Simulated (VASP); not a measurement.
# NbIn2Se3 (Cmmm) in VASP: single point with PBE

Aim: the single point of NbIn2Se3 with PBE.

Program: VASP 6.6.1. These are calculated values, not measurements. Logs are shortened: lines on timing, memory, paths and dates and some standing lists are left out, and cuts for length are marked.

### 1 The cell of the first run

The structure is orthorhombic, space group Cmmm (No. 65). The conventional cell has a = 7.870 Å, b = 10.990 Å, c = 3.833 Å, α = 90.00°, β = 90.00°, γ = 90.00°. Nb (site symmetry mmm) has 2 In at 2.90 Å and 2 Nb at 3.83 Å and 10 Se at 3.88 to 3.93 Å within 4.0 Å. In (site symmetry m2m) has 5 Se at 2.59 to 2.75 Å and 1 Nb at 2.90 Å within 3.4 Å. Within 3.4 Å of Se (site symmetry mmm) lie 2 In at 2.59 Å. Within 3.6 Å of Se (site symmetry 2/m) lie 4 In at 2.75 Å.

The cell was generated, and may not be a known phase.

### 2 Single point, PBE

File INCAR:

```
PREC     = Accurate       # precision mode
ENCUT    = 500            # plane-wave cutoff, eV
EDIFF    = 1E-6           # SCF threshold, eV
ISMEAR   = 0              # smearing method
SIGMA    = 0.15           # smearing width, eV
LREAL    = F              # projectors in reciprocal space
LASPH    = T              # aspherical terms in the spheres
NELM     = 120            # most SCF steps
ALGO     = Normal         # electronic algorithm
ISIF     = 2              # what is computed and relaxed
LWAVE    = F              # write WAVECAR
LCHARG   = T              # write CHGCAR
GGA      = PE             # functional
LELF     = T              # ELF
LVHAR    = T            
NBANDS   = 38             # bands
GGA_COMPAT= F
```

File KPOINTS:

```
regular mesh
0
Gamma
  2 2 4
```

File POSCAR:

```
NbIn2Se3
1.0
    3.9347847709     -5.4952252792      0.0000000000
    3.9347847709      5.4952252792      0.0000000000
    0.0000000000      0.0000000000      3.8330552535
Nb In Se
1 2 3
Direct
    0.5000000000      0.5000000000      0.0000000000
    0.2358329341      0.7641670659      0.0000000000
    0.7641670659      0.2358329341      0.0000000000
    0.0000000000      0.0000000000      0.0000000000
    0.5000000000      0.0000000000      0.5000000000
    0.0000000000      0.5000000000      0.5000000000
```

Potentials or basis: VASP PAW PBE potentials, release 64 (Nb_sv, In_d, Se).

Command:

```bash
cat potpaw_PBE.64/Nb_sv/POTCAR potpaw_PBE.64/In_d/POTCAR potpaw_PBE.64/Se/POTCAR > POTCAR
mpirun -np 1 vasp_std > vasp.out
```

OUTCAR:

```text
PREC = Accurate
   ENCUT = 500
   EDIFF = 1E-6
   ISMEAR = 0
   LREAL = F
   LASPH = T
   NELM = 120
   ISIF = 2
   GGA = PE

 ion  position               nearest neighbor table
   1  0.500  0.500  0.000-   2 2.90   3 2.90
   2  0.236  0.764  0.000-   4 2.59   5 2.75   6 2.75   5 2.75   6 2.75   1 2.90   3 3.95   3 3.95

   3  0.764  0.236  0.000-   4 2.59   5 2.75   6 2.75   5 2.75   6 2.75   1 2.90   2 3.95   2 3.95

   4  0.000  0.000  0.000-   2 2.59   3 2.59
   5  0.500  0.000  0.500-   2 2.75   3 2.75   2 2.75   3 2.75
   6  0.000  0.500  0.500-   2 2.75   3 2.75   2 2.75   3 2.75

  LATTYP: Found a base centered orthorhombic cell.
 ALAT       =     7.8695695418
 B/A-ratio  =     1.3965758229
 C/A-ratio  =     0.4870730519

  Lattice vectors:

 A1 = (   3.9347847709,  -5.4952252792,   0.0000000000)
 A2 = (   3.9347847709,   5.4952252792,   0.0000000000)
 A3 = (   0.0000000000,   0.0000000000,   3.8330552535)

Analysis of symmetry for initial positions (statically):
=====================================================================
 Subroutine PRICEL returns:
 Original cell was already a primitive cell.

 Routine SETGRP: Setting up the symmetry group for a
 base centered orthorhombic supercell.

 Subroutine GETGRP returns: Found  8 space group operations
 (whereof  8 operations were pure point group operations)
 out of a pool of  8 trial point group operations.

The static configuration has the point symmetry D_2h.

Analysis of symmetry for dynamics (positions and initial velocities):
=====================================================================
 Subroutine PRICEL returns:
 Original cell was already a primitive cell.

 Routine SETGRP: Setting up the symmetry group for a
 base centered orthorhombic supercell.

 Subroutine GETGRP returns: Found  8 space group operations
 (whereof  8 operations were pure point group operations)
 out of a pool of  8 trial point group operations.

The dynamic configuration has the point symmetry D_2h.

 Subroutine INISYM returns: Found  8 space group operations
 (whereof  8 operations are pure point group operations),
 and found     1 'primitive' translations

----------------------------------------------------------------------------------------

                                     Primitive cell

  volume of cell :     165.7607

  direct lattice vectors                    reciprocal lattice vectors
     3.934784771 -5.495225279  0.000000000     0.127071753 -0.090988080  0.000000000
     3.934784771  5.495225279  0.000000000     0.127071753  0.090988080  0.000000000
     0.000000000  0.000000000  3.833055253     0.000000000  0.000000000  0.260888491

  length of vectors
     6.758700471  6.758700471  3.833055253     0.156288391  0.156288391  0.260888491

  position of ions in fractional coordinates (direct lattice)
     0.500000000  0.500000000  0.000000000
     0.235832934  0.764167066  0.000000000
     0.764167066  0.235832934  0.000000000
     0.000000000  0.000000000  0.000000000
     0.500000000  1.000000000  0.500000000
     1.000000000  0.500000000  0.500000000

  ion indices of the primitive-cell ions
   primitive index   ion index
                 1           1
                 2           2
                 3           3
                 4           4
                 5           5
                 6           6

----------------------------------------------------------------------------------------

 KPOINTS: regular mesh

Automatic generation of k-mesh.
 Grid dimensions read from file:
 generate k-points for:    2    2    4

 Generating k-lattice:

  Cartesian coordinates                     Fractional coordinates (reciprocal lattice)
     0.063535877 -0.045494040  0.000000000     0.500000000 -0.000000000  0.000000000
     0.063535877  0.045494040  0.000000000    -0.000000000  0.500000000  0.000000000
     0.000000000  0.000000000  0.065222123     0.000000000  0.000000000  0.250000000

  Length of vectors
     0.078144196  0.078144196  0.065222123

  Shift w.r.t. Gamma in fractional coordinates (k-lattice)
     0.000000000  0.000000000  0.000000000

 Subroutine IBZKPT returns following result:
 ===========================================

 Found      9 irreducible k-points:

 Following reciprocal coordinates:
            Coordinates               Weight
  0.000000  0.000000  0.000000      1.000000
  0.500000  0.000000  0.000000      2.000000
  0.500000  0.500000  0.000000      1.000000
  0.000000  0.000000  0.250000      2.000000
  0.500000  0.000000  0.250000      4.000000
  0.500000  0.500000  0.250000      2.000000
  0.000000  0.000000  0.500000      1.000000
  0.500000  0.000000  0.500000      2.000000
  0.500000  0.500000  0.500000      1.000000
   k-points           NKPTS =      9   k-points in BZ     NKDIM =      9   number of bands    NBANDS=     38
   number of dos      NEDOS =    301   number of ions     NIONS =      6
   total plane-waves  NPLWV =  70000
   dimension x,y,z NGX =    50 NGY =   50 NGZ =   28
   dimension x,y,z NGXF=   100 NGYF=  100 NGZF=   56
   ions per type =               1   2   3
   NGX,Y,Z   is equivalent  to a cutoff of  12.30, 12.30, 12.14 a.u.
   NGXF,Y,Z  is equivalent  to a cutoff of  24.60, 24.60, 24.29 a.u.
 SYSTEM =  unknown system
   PREC   = accura    normal or accurate (medium, high low for compatibility)
   ISTART =      0    job   : 0-new  1-cont  2-samecut
   ICHARG =      2    charge: 1-file 2-atom 10-const
   ISPIN  =      1    spin polarized calculation?
   LNONCOLLINEAR =      F non collinear calculations
   LSORBIT =      F    spin-orbit coupling
   LASPH  =      T    aspherical Exc in radial PAW
   ENCUT  =  500.0 eV  36.75 Ry    6.06 a.u.  12.32 12.32  6.99*2*pi/ulx,y,z
   NELM   =    120;   NELMIN=  2; NELMDL= -5     # of ELM steps
   EDIFF  = 0.1E-05   stopping-criterion for ELM
   LREAL  =      F    real-space projection
   EDIFFG = 0.1E-04   stopping-criterion for IOM
   NSW    =      0    number of steps for IOM
   IBRION =     -1    ionic relax: 0-MD 1-quasi-New 2-CG
   NFREE  =      0    steps in history (QN), initial steepest desc. (CG)
   ISIF   =      2    stress and relaxation
   ISYM   =      2    0-nonsym 1-usesym 2-fastsym
   POTIM  = 0.5000    time-step for ionic-motion
   TEBEG  =    0.0;   TEEND  =   0.0 temperature during run
   PSTRESS=    0.0 pullay stress
   NELECT =      57.0000    total number of electrons
   NUPDOWN=      -1.0000    fix difference up-down
   EMIN   =  10.00;   EMAX   =-10.00  energy-range for DOS
   EFERMI =   0.00;   METHOD = LEGACY
   ISMEAR =     0;   SIGMA  =   0.15  broadening in eV -4-tet -1-fermi 0-gaus
   EFERMI_NEDOS =   21; number of points for ismear=-14 and -15
   IALGO  =     38    algorithm
   IMIX   =      4    mixing-type and parameters
     AMIX     =   0.40;   BMIX     =  1.00
     AMIX_MAG =   1.60;   BMIX_MAG =  1.00
  volume/ion in A,a.u.               =      27.63       186.43
  Fermi-wavevector in a.u.,A,eV,Ry     =   1.146936  2.167395 17.897956  1.315463
  Thomas-Fermi vector in A             =   2.283618
   LORBIT       =      0    0 simple, 1 ext, 2 COOP (PROOUT), +10 PAW based schemes
   GGA     = PE    functional components
   LHFCALC =     F    Hartree Fock is set to
   AEXX    =    0.0000 exact exchange contribution
   IVDW    =     0    specifies the selected vdW correction
   LEPSILON=     F    determine dielectric tensor
   LRPA    =     F    only Hartree local field effects (RPA)
 non-spin polarized calculation
 Gauss-broadening in eV      SIGMA  =   0.15
  energy-cutoff  :      500.00
  volume of cell :      165.76
 maximum number of plane-waves:      4246
 NGX is ok and might be reduce to    50

 number of electron      57.0000000 magnetization

 Free energy of the ion-electron system (eV)
  ---------------------------------------------------
  ext. energy  EPLUGINS =         0.00000000
  ---------------------------------------------------
  free energy    TOTEN  =       -22.04899130 eV

  energy without entropy =      -21.97000494  energy(sigma->0) =      -22.00949812

 E-fermi :   4.5498     XC(G=0):  -9.4067

 val. band max:        4.5245929869   @ k =   0.5000   0.5000   0.2500
 cond. band min:       4.6187692997   @ k =   0.5000   0.5000   0.5000
 fundamental gap:      0.0941763128
 Fermi energy:         4.5497509753

 k-point     1 :       0.0000    0.0000    0.0000
  band No.  band energies     occupation
      1     -51.3204      2.00000
      2     -27.5029      2.00000
      3     -27.2718      2.00000
      4     -27.2156      2.00000
      5     -10.3806      2.00000
      6     -10.0435      2.00000
[... 30 lines left out ...]
     37       9.4630      0.00000
     38       9.6888      0.00000

 k-point     2 :       0.5000    0.0000    0.0000
  band No.  band energies     occupation
      1     -51.3204      2.00000
      2     -27.5030      2.00000
      3     -27.2718      2.00000
      4     -27.2157      2.00000
      5     -10.2577      2.00000
      6     -10.1879      2.00000
[... 30 lines left out ...]
     37       9.9262      0.00000
     38      10.0014      0.00000

 k-point     3 :       0.5000    0.5000    0.0000
  band No.  band energies     occupation
      1     -51.3204      2.00000
      2     -27.5030      2.00000
      3     -27.2718      2.00000
      4     -27.2157      2.00000
      5     -10.3206      2.00000
      6     -10.1814      2.00000
[... 30 lines left out ...]
     37       8.7010      0.00000
     38       8.8177      0.00000

 k-point     4 :       0.0000    0.0000    0.2500
  band No.  band energies     occupation
      1     -51.3194      2.00000
      2     -27.5013      2.00000
      3     -27.2924      2.00000
      4     -27.2138      2.00000
      5     -10.3189      2.00000
      6     -10.2642      2.00000
[... 30 lines left out ...]
     37       9.7267      0.00000
     38      10.3527      0.00000

 k-point     5 :       0.5000    0.0000    0.2500
  band No.  band energies     occupation
      1     -51.3194      2.00000
      2     -27.5013      2.00000
      3     -27.2924      2.00000
      4     -27.2138      2.00000
      5     -10.2538      2.00000
      6     -10.2308      2.00000
[... 30 lines left out ...]
     37       9.0218      0.00000
     38       9.1811      0.00000

 k-point     6 :       0.5000    0.5000    0.2500
  band No.  band energies     occupation
      1     -51.3194      2.00000
      2     -27.5013      2.00000
      3     -27.2924      2.00000
      4     -27.2138      2.00000
      5     -10.3199      2.00000
      6     -10.1684      2.00000
[... 30 lines left out ...]
     37       9.7180      0.00000
     38       9.8182      0.00000

 k-point     7 :       0.0000    0.0000    0.5000
  band No.  band energies     occupation
      1     -51.3184      2.00000
      2     -27.4996      2.00000
      3     -27.3128      2.00000
      4     -27.2120      2.00000
      5     -10.5213      2.00000
      6     -10.1640      2.00000
[... 30 lines left out ...]
     37       7.9412      0.00000
     38       9.5104      0.00000

 k-point     8 :       0.5000    0.0000    0.5000
  band No.  band energies     occupation
      1     -51.3184      2.00000
      2     -27.4996      2.00000
      3     -27.3128      2.00000
      4     -27.2120      2.00000
      5     -10.3238      2.00000
      6     -10.3237      2.00000
[... 30 lines left out ...]
     37       9.2224      0.00000
     38       9.7259      0.00000

 k-point     9 :       0.5000    0.5000    0.5000
  band No.  band energies     occupation
      1     -51.3184      2.00000
      2     -27.4996      2.00000
      3     -27.3128      2.00000
      4     -27.2120      2.00000
      5     -10.5228      2.00000
      6     -10.1266      2.00000
[... 30 lines left out ...]
     37       8.1199      0.00000
     38      10.6693      0.00000

------------------------ aborting loop because EDIFF is reached ----------------------------------------

  FORCE on cell =-STRESS in cart. coord.  units (eV):
  Direction    XX          YY          ZZ          XY          YZ          ZX
  --------------------------------------------------------------------------------------
  -------------------------------------------------------------------------------------
  Total        0.1556486      0.0177230      0.1660281     -0.0000000      0.0000000      0.0000000
  in kB        1.5044380      0.1713034      1.6047617     -0.0000000      0.0000000      0.0000000
  external PRESSURE =       1.0935010 kB  Pullay stress =       0.0000000 kB

 VOLUME and BASIS-vectors are now :
 -----------------------------------------------------------------------------
  energy-cutoff  :      500.00
  volume of cell :      165.76
      direct lattice vectors                 reciprocal lattice vectors
     3.934784771 -5.495225279  0.000000000     0.127071753 -0.090988080  0.000000000
     3.934784771  5.495225279  0.000000000     0.127071753  0.090988080  0.000000000
     0.000000000  0.000000000  3.833055253     0.000000000  0.000000000  0.260888491

 POSITION                                       TOTAL-FORCE (eV/Angst)
 -----------------------------------------------------------------------------------
      3.93478      0.00000      0.00000         0.000000      0.000000      0.000000
      3.93478      2.90332      0.00000         0.000000      0.033707      0.000000
      3.93478     -2.90332      0.00000         0.000000     -0.033707      0.000000
      0.00000      0.00000      0.00000         0.000000      0.000000      0.000000
      1.96739     -2.74761      1.91653         0.000000      0.000000      0.000000
      1.96739      2.74761      1.91653         0.000000      0.000000      0.000000
 -----------------------------------------------------------------------------------
    total drift:                               -0.000000     -0.000000     -0.000000

  FREE ENERGIE OF THE ION-ELECTRON SYSTEM (eV)
  ---------------------------------------------------
  free  energy   TOTEN  =       -22.0489912992 eV

  energy  without entropy=      -21.9700049407  energy(sigma->0) =      -22.00949812
```

It took 95 s on 1 thread of Intel Xeon (Emerald Rapids), shared host; peak memory 0.27 GiB.

What came out:

| Quantity | Value |
| --- | --- |
| Free energy | -22.0490 eV |
| Pressure | 0.1 GPa |
| Largest force | 0.034 eV/Å |
| Band gap on the k mesh | zero (an odd number of electrons rules out a gap without spin polarisation) |

Forces on the atoms (eV/Å):
```
Nb   0.000  0.000  0.000
In   0.000  0.034  0.000
In   0.000 -0.034  0.000
Se   0.000  0.000  0.000
Se   0.000  0.000  0.000
Se   0.000  0.000  0.000
```

Caveat: the k points lie up to 0.49 Å⁻¹ apart, too coarse for converged energies and pressures of a metal; spin-orbit coupling is left out, which moves the levels of the heavy elements; an odd number of electrons without spin polarisation forces a metal; a magnetic or distorted state may lie lower.

The gap in the log of VASP goes by the Fermi energy; the results here count the filled bands.